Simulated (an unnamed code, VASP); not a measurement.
BAs in VASP and in the unnamed code

INCAR

```
SYSTEM = BAs
  PREC = Accurate
  ENCUT = 600
  EDIFF = 1E-6
  ISMEAR = -1
  SIGMA = 0.05
  LREAL = .FALSE.
  LASPH = .TRUE.
  NELM = 60
  ALGO = Normal
  ISIF = 3
  LWAVE = .FALSE.
  LCHARG = .FALSE.
  GGA = PS
  IVDW = 13
  IBRION = 2
  NSW = 60
  EDIFFG = -0.01
```

KPOINTS

```
regular mesh
0
G
  12 8 6
  0 0 0
```

The input POSCAR:

```
BAs
1.0
    2.1275493300      0.0000000000      0.0000000000
    0.0000000000      3.1740629400      0.0000000000
    0.0000000000      0.0000000000      4.9509801800
B As
1 1
Direct
    0.0000000000      0.5000000000      0.0000000000
    0.5000000000      0.5000000000      0.5000000000
```

File input.yaml:

```yaml
crystal:
  lattice:
    - [2.12754933, 0.0, 0.0]
    - [0.0, 3.17406294, 0.0]
    - [0.0, 0.0, 4.95098018]
  atoms:
    - { symbol: B, position: [0.0, 0.5, 0.0] }
    - { symbol: As, position: [0.5, 0.5, 0.5] }
hamiltonian:
  xc: pbesol
  pseudopotentials: { kind: paw }
  dispersion: d4
kpoints:
  mp_grid: { grid: [12, 8, 6] }
scf:
  occupations: { method: fermi_dirac, width: 0.05 }
output:
  forces: true
  stress: true
  eigenvalues: true
  write_density: true
  write_potential: true
  elf: true
  volumetric_format: npy
relax:
  f_tol: 0.01
  max_steps: 40
  cell: { stress_tol: 0.05 }
```

Alike in both runs: task relaxation of cell and atoms; functional PBEsol; dispersion D4; k mesh 12 × 8 × 6; occupations fermi-dirac, width 0.05 eV; no spin polarisation.

```csv
,VASP,unnamed code
version,VASP 6.6.1,unnamed code
potentials or method,"VASP PAW PBE potentials, release 64 (B, As)",unnamed-code PAW
plane-wave cutoff (eV),600,420
valence electrons in the cell,8,18
```

```tsv
	VASP	unnamed code	unnamed code less VASP
gap on the k mesh at the Fermi level, each at its own relaxed structure (eV)	none	none	-
relaxed volume (Å³/atom)	12.39	12.34	-0.055
relaxed cell length with the largest relative difference (Å)	3.127	3.121	-0.0060
```

VASP's potentials were made for PBE, not for PBEsol. A gap of «none» marks a metal or a gap that the smearing closes. VASP's potentials hold 8 valence electrons a cell and the unnamed code's 18, so a difference there can come from the potentials and not from the codes.

Noted on VASP's run: the volume moved by over 15 %. Noted on the unnamed code's run: the volume moved by over 15 %; the plane-wave basis is chosen anew once the cell has moved, so the energies of steps on either side of that aren't comparable.

Time and hardware:

|  | VASP | unnamed code |
| --- | --- | --- |
| wall time | not given | 48 s |
| run on | 1 core | 2 threads |
| processor | AMD EPYC 7R13 | Arm Neoverse V2 |
| launch command | `mpirun -np 1 vasp_std > vasp.out` | `dft run input.yaml --threads 2 --pin off --max-ram 5632MiB --backend cpu --events-out ev --progress --plain --runs-dir out` |

Each run was timed once on a host shared with other jobs, which can slow it. The unnamed code's time covers its whole relaxation, of 24 steps. The unnamed code was a development build.
